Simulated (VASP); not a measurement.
# WSeS in VASP: single point with PBEsol

Aim: the single point of WSeS with PBEsol.

Program: VASP 6.6.1. These are calculated values, not measurements. Logs are shortened: lines on timing, memory, paths and dates and some standing lists are left out, and cuts for length are marked.

### 1 The cell of the first run

The cell holds a slab with vacuum, 3 atoms: a = 3.235 Å, b = 3.235 Å, c = 24.600 Å, α = 90.00°, β = 90.00°, γ = 120.00°.

### 2 Single point, PBEsol

INCAR reads:

```
ALGO = Normal ; DIPOL = 0.5 0.5 0.631
EDIFF = 1E-6 ; ENCUT = 400
GGA = PS ; GGA_COMPAT = False
IDIPOL = 3 ; ISIF = 2
ISMEAR = 0 ; LASPH = True
LCHARG = False ; LDIPOL = True
LREAL = False ; LWAVE = False
NBANDS = 20 ; NELM = 120
NELMDL = -8 ; PREC = Accurate
SIGMA = 0.04
```

KPOINTS reads:

```
k-points
0
Gamma
  12 12 1
```

POSCAR reads:

```
WSeS
1.0
    3.2349642481      0.0000000000      0.0000000000
   -1.6174821241      2.8015612192      0.0000000000
    0.0000000000      0.0000000000     24.6000000000
S W Se
1 1 1
Direct
    0.0000000000      0.0000000000      0.5665036848
    0.3333333333      0.6666666667      0.6286491939
    0.0000000000      0.0000000000      0.6976507698
```

Potentials or basis: VASP PAW PBE potentials, release 64 (S, W_sv, Se).

Run with:

```
> cat potpaw_PBE.64/S/POTCAR potpaw_PBE.64/W_sv/POTCAR potpaw_PBE.64/Se/POTCAR > POTCAR
> mpirun -np 1 vasp_std > vasp.out
```

OUTCAR:

```text
EDIFF = 1E-6
   ENCUT = 400
   GGA = PS
   ISIF = 2
   ISMEAR = 0
   LASPH = True
   LREAL = False
   NELM = 120
   NELMDL = -8
   PREC = Accurate

 ion  position               nearest neighbor table
   1  0.000  0.000  0.567-   2 2.41   2 2.41   2 2.41
   2  0.333  0.667  0.629-   1 2.41   1 2.41   1 2.41   3 2.52   3 2.52   3 2.52
   3  0.000  0.000  0.698-   2 2.52   2 2.52   2 2.52

  LATTYP: Found a hexagonal cell.
 ALAT       =     3.2349642481
 C/A-ratio  =     7.6044117070

  Lattice vectors:

 A1 = (   3.2349642481,   0.0000000000,   0.0000000000)
 A2 = (  -1.6174821241,   2.8015612192,   0.0000000000)
 A3 = (   0.0000000000,   0.0000000000,  24.6000000000)

Analysis of symmetry for initial positions (statically):
=====================================================================
 Subroutine PRICEL returns:
 Original cell was already a primitive cell.

 Routine SETGRP: Setting up the symmetry group for a
 hexagonal supercell.

 Subroutine GETGRP returns: Found  6 space group operations
 (whereof  6 operations were pure point group operations)
 out of a pool of 24 trial point group operations.

The static configuration has the point symmetry C_3v.

Analysis of symmetry for dynamics (positions and initial velocities):
=====================================================================
 Subroutine PRICEL returns:
 Original cell was already a primitive cell.

 Routine SETGRP: Setting up the symmetry group for a
 hexagonal supercell.

 Subroutine GETGRP returns: Found  6 space group operations
 (whereof  6 operations were pure point group operations)
 out of a pool of 24 trial point group operations.

The dynamic configuration has the point symmetry C_3v.

 Subroutine INISYM returns: Found  6 space group operations
 (whereof  6 operations are pure point group operations),
 and found     1 'primitive' translations

----------------------------------------------------------------------------------------

                                     Primitive cell

  volume of cell :     222.9486

  direct lattice vectors                    reciprocal lattice vectors
     3.234964248  0.000000000  0.000000000     0.309122427  0.178471917  0.000000000
    -1.617482124  2.801561219  0.000000000     0.000000000  0.356943833  0.000000000
     0.000000000  0.000000000 24.600000000     0.000000000  0.000000000  0.040650407

  length of vectors
     3.234964248  3.234964248 24.600000000     0.356943833  0.356943833  0.040650407

  position of ions in fractional coordinates (direct lattice)
     0.000000000  0.000000000  0.566503685
     0.333333333  0.666666667  0.628649194
     0.000000000  0.000000000  0.697650770

  ion indices of the primitive-cell ions
   primitive index   ion index
                 1           1
                 2           2
                 3           3

----------------------------------------------------------------------------------------

 KPOINTS: k-points

Automatic generation of k-mesh.
 Grid dimensions read from file:
 generate k-points for:   12   12    1

 Generating k-lattice:

  Cartesian coordinates                     Fractional coordinates (reciprocal lattice)
     0.025760202  0.014872660  0.000000000     0.083333333 -0.000000000  0.000000000
     0.000000000  0.029745319  0.000000000     0.000000000  0.083333333  0.000000000
     0.000000000  0.000000000  0.040650407     0.000000000  0.000000000  1.000000000

  Length of vectors
     0.029745319  0.029745319  0.040650407

  Shift w.r.t. Gamma in fractional coordinates (k-lattice)
     0.000000000  0.000000000  0.000000000

 Subroutine IBZKPT returns following result:
 ===========================================

 Found     19 irreducible k-points:

 Following reciprocal coordinates:
            Coordinates               Weight
  0.000000  0.000000  0.000000      1.000000
  0.083333 -0.000000  0.000000      6.000000
  0.166667  0.000000  0.000000      6.000000
  0.250000  0.000000  0.000000      6.000000
  0.333333  0.000000  0.000000      6.000000
  0.416667  0.000000  0.000000      6.000000
[... 11 lines left out ...]
  0.333333  0.250000  0.000000     12.000000
  0.333333  0.333333  0.000000      2.000000
   k-points           NKPTS =     19   k-points in BZ     NKDIM =     19   number of bands    NBANDS=     20
   number of dos      NEDOS =    301   number of ions     NIONS =      3
   total plane-waves  NPLWV =  92160
   dimension x,y,z NGX =    24 NGY =   24 NGZ =  160
   dimension x,y,z NGXF=    48 NGYF=   48 NGZF=  320
   ions per type =               1   1   1
   NGX,Y,Z   is equivalent  to a cutoff of  12.33, 12.33, 10.81 a.u.
   NGXF,Y,Z  is equivalent  to a cutoff of  24.67, 24.67, 21.63 a.u.
 SYSTEM =  unknown system
   PREC   = accura    normal or accurate (medium, high low for compatibility)
   ISTART =      0    job   : 0-new  1-cont  2-samecut
   ICHARG =      2    charge: 1-file 2-atom 10-const
   ISPIN  =      1    spin polarized calculation?
   LNONCOLLINEAR =      F non collinear calculations
   LSORBIT =      F    spin-orbit coupling
   LASPH  =      T    aspherical Exc in radial PAW
   ENCUT  =  400.0 eV  29.40 Ry    5.42 a.u.   5.28  5.28 40.12*2*pi/ulx,y,z
   NELM   =    120;   NELMIN=  2; NELMDL= -8     # of ELM steps
   EDIFF  = 0.1E-05   stopping-criterion for ELM
   LREAL  =      F    real-space projection
   EDIFFG = 0.1E-04   stopping-criterion for IOM
   NSW    =      0    number of steps for IOM
   IBRION =     -1    ionic relax: 0-MD 1-quasi-New 2-CG
   NFREE  =      0    steps in history (QN), initial steepest desc. (CG)
   ISIF   =      2    stress and relaxation
   ISYM   =      2    0-nonsym 1-usesym 2-fastsym
   POTIM  = 0.5000    time-step for ionic-motion
   TEBEG  =    0.0;   TEEND  =   0.0 temperature during run
   PSTRESS=    0.0 pullay stress
   NELECT =      26.0000    total number of electrons
   NUPDOWN=      -1.0000    fix difference up-down
   EMIN   =  10.00;   EMAX   =-10.00  energy-range for DOS
   EFERMI =   0.00;   METHOD = LEGACY
   ISMEAR =     0;   SIGMA  =   0.04  broadening in eV -4-tet -1-fermi 0-gaus
   EFERMI_NEDOS =   21; number of points for ismear=-14 and -15
   IALGO  =     38    algorithm
   IMIX   =      4    mixing-type and parameters
     AMIX     =   0.40;   BMIX     =  1.00
     AMIX_MAG =   1.60;   BMIX_MAG =  1.00
  volume/ion in A,a.u.               =      74.32       501.51
  Fermi-wavevector in a.u.,A,eV,Ry     =   0.799830  1.511460  8.704029  0.639728
  Thomas-Fermi vector in A             =   1.907009
   LORBIT       =      0    0 simple, 1 ext, 2 COOP (PROOUT), +10 PAW based schemes
   GGA     = PS    functional components
   LHFCALC =     F    Hartree Fock is set to
   AEXX    =    0.0000 exact exchange contribution
   IVDW    =     0    specifies the selected vdW correction
   LEPSILON=     F    determine dielectric tensor
   LRPA    =     F    only Hartree local field effects (RPA)
 non-spin polarized calculation
 Gauss-broadening in eV      SIGMA  =   0.04
  energy-cutoff  :      400.00
  volume of cell :      222.95
 maximum number of plane-waves:      4075
 NGX is ok and might be reduce to    24
   NGX = 11   NGY = 11   NGZ = 81

 dipolmoment           0.000000      0.000000      0.000018 electrons x Angstroem

 number of electron      26.0000006 magnetization

 dipolmoment           0.000000      0.000000     -0.033532 electrons x Angstroem

 Free energy of the ion-electron system (eV)
  ---------------------------------------------------
  ext. energy  EPLUGINS =         0.00000000
  ---------------------------------------------------
  free energy    TOTEN  =       -24.20671436 eV

  energy without entropy =      -24.20671436  energy(sigma->0) =      -24.20671436

 E-fermi :  -2.1996     XC(G=0):  -3.2139

 val. band max:       -2.4866250853   @ k =   0.3333   0.3333   0.0000
 cond. band min:      -0.7672411451   @ k =   0.3333   0.3333   0.0000
 fundamental gap:      1.7193839402
 Fermi energy:        -2.1995683254

 k-point     1 :       0.0000    0.0000    0.0000
  band No.  band energies     occupation
      1     -76.4174      2.00000
      2     -40.6682      2.00000
      3     -40.5225      2.00000
      4     -40.5225      2.00000
      5     -17.3132      2.00000
      6     -15.7441      2.00000
[... 12 lines left out ...]
     19       2.7314      0.00000
     20       3.0142      0.00000

 k-point     2 :       0.0833   -0.0000    0.0000
  band No.  band energies     occupation
      1     -76.4165      2.00000
      2     -40.6647      2.00000
      3     -40.5418      2.00000
      4     -40.5270      2.00000
      5     -17.2028      2.00000
      6     -15.6954      2.00000
[... 12 lines left out ...]
     19       3.0244      0.00000
     20       3.1532      0.00000

 k-point     3 :       0.1667    0.0000    0.0000
  band No.  band energies     occupation
      1     -76.4140      2.00000
      2     -40.6549      2.00000
      3     -40.5942      2.00000
      4     -40.5393      2.00000
      5     -16.8869      2.00000
      6     -15.5569      2.00000
[... 12 lines left out ...]
     19       3.5092      0.00000
     20       3.5707      0.00000

 k-point     4 :       0.2500    0.0000    0.0000
  band No.  band energies     occupation
      1     -76.4107      2.00000
      2     -40.6650      2.00000
      3     -40.6416      2.00000
      4     -40.5560      2.00000
      5     -16.4130      2.00000
      6     -15.3529      2.00000
[... 314 lines left out ...]
 k-point    18 :       0.3333    0.2500    0.0000
  band No.  band energies     occupation
      1     -76.4028      2.00000
      2     -40.7556      2.00000
      3     -40.6707      2.00000
      4     -40.6100      2.00000
      5     -14.9992      2.00000
      6     -14.7410      2.00000
[... 12 lines left out ...]
     19       4.9848      0.00000
     20       6.3676      0.00000

 k-point    19 :       0.3333    0.3333    0.0000
  band No.  band energies     occupation
      1     -76.4024      2.00000
      2     -40.7337      2.00000
      3     -40.7044      2.00000
      4     -40.6082      2.00000
      5     -14.9082      2.00000
      6     -14.6935      2.00000
[... 12 lines left out ...]
     19       4.3272      0.00000
     20       6.6700      0.00000

------------------------ aborting loop because EDIFF is reached ----------------------------------------

 vacuum level on the upper side and lower side of the slab       (xc-potential included)        -0.369         0.317

  FORCE on cell =-STRESS in cart. coord.  units (eV):
  Direction    XX          YY          ZZ          XY          YZ          ZX
  --------------------------------------------------------------------------------------
  -------------------------------------------------------------------------------------
  Total       -0.8063156     -0.8063156     -0.1102000      0.0000000     -0.0000000     -0.0000000
  in kB       -5.7944327     -5.7944327     -0.7919310      0.0000000     -0.0000000     -0.0000000
  external PRESSURE =      -4.1269322 kB  Pullay stress =       0.0000000 kB

 VOLUME and BASIS-vectors are now :
 -----------------------------------------------------------------------------
  energy-cutoff  :      400.00
  volume of cell :      222.95
      direct lattice vectors                 reciprocal lattice vectors
     3.234964248  0.000000000  0.000000000     0.309122427  0.178471917  0.000000000
    -1.617482124  2.801561219  0.000000000     0.000000000  0.356943833  0.000000000
     0.000000000  0.000000000 24.600000000     0.000000000  0.000000000  0.040650407

 POSITION                                       TOTAL-FORCE (eV/Angst)
 -----------------------------------------------------------------------------------
      0.00000      0.00000     13.93599         0.000000     -0.000000      0.078040
     -0.00000      1.86771     15.46477        -0.000000     -0.000000     -0.099094
      0.00000      0.00000     17.16221         0.000000      0.000000      0.021053
 -----------------------------------------------------------------------------------
    total drift:                                0.000000     -0.000000     -0.000464

  FREE ENERGIE OF THE ION-ELECTRON SYSTEM (eV)
  ---------------------------------------------------
  free  energy   TOTEN  =       -24.2067143556 eV

  energy  without entropy=      -24.2067143556  energy(sigma->0) =      -24.20671436

 vacuum level on the upper side and lower side of the slab         2.585         3.267
```

Run time: 2.1 min. Hardware: 1 thread of Intel Xeon 8481C, shared host; peak memory 0.32 GiB.

What came out:

```yaml
Free_energy: -24.2067 eV
Largest_force: 0.099 eV/Å
Band_gap_on_the_k_mesh: 1.72 eV
```

Forces on the atoms (eV/Å):
```
S    0.000  0.000  0.078
W    0.000  0.000 -0.099
Se   0.000  0.000  0.021
```

Caveat: the PAW data sets were made with another functional, which shifts forces and pressure a little; spin-orbit coupling is left out, which moves the levels of the heavy elements.
